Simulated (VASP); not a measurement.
**BP: single point with r2SCAN**

The system is BP.

```
CELL_PARAMETERS angstrom
0.00000 2.26825 2.26825
2.26825 0.00000 2.26825
2.26825 2.26825 0.00000
ATOMIC_POSITIONS crystal
B 0.00000 0.00000 0.00000
P 0.25000 0.25000 0.25000
```

```yaml
Program: VASP 6.6.1
Task: single point
Functional: r2SCAN
Potentials_or_basis: VASP PAW PBE potentials, release 64 (B, P)
Cutoff: 550 eV
k_mesh: 8 × 8 × 8
Occupations: gaussian, width 0.01 eV
Spin: no spin polarisation
Dipole_correction: no
Further_INCAR_settings: ALGO = Normal; EDIFF = 1e-06; NBANDS = 11
```

```
Pressure               : -0.5 GPa
Band gap on the k mesh : 1.48 eV (least direct gap 3.64 eV)
```

Levels at points of the mesh, in eV from the valence-band top:
| k point | band 1 | band 2 | band 3 | band 4 | band 5 | band 6 | band 7 | band 8 | band 9 |
| --- | --- | --- | --- | --- | --- | --- | --- | --- | --- |
| (0.00, 0.00, 0.00) | -16.27 | 0.00 | 0.00 | 0.00 | 3.64 | 3.64 | 3.64 | 8.03 | 12.41 |
| (0.50, 0.00, 0.00) | -12.77 | -9.51 | -1.87 | -1.87 | 4.14 | 5.03 | 5.03 | 10.92 | 15.49 |
| (0.50, 0.50, 0.00) | -11.10 | -9.13 | -4.35 | -4.35 | 1.54 | 1.91 | 13.07 | 13.07 | 16.41 |

Wall time 90 s on 1 thread of Intel Xeon 8481C (shared host), peak memory 0.15 GiB.

Caveat: the PAW data sets were made with another functional, which shifts forces and pressure a little. A k mesh can miss the band edges.
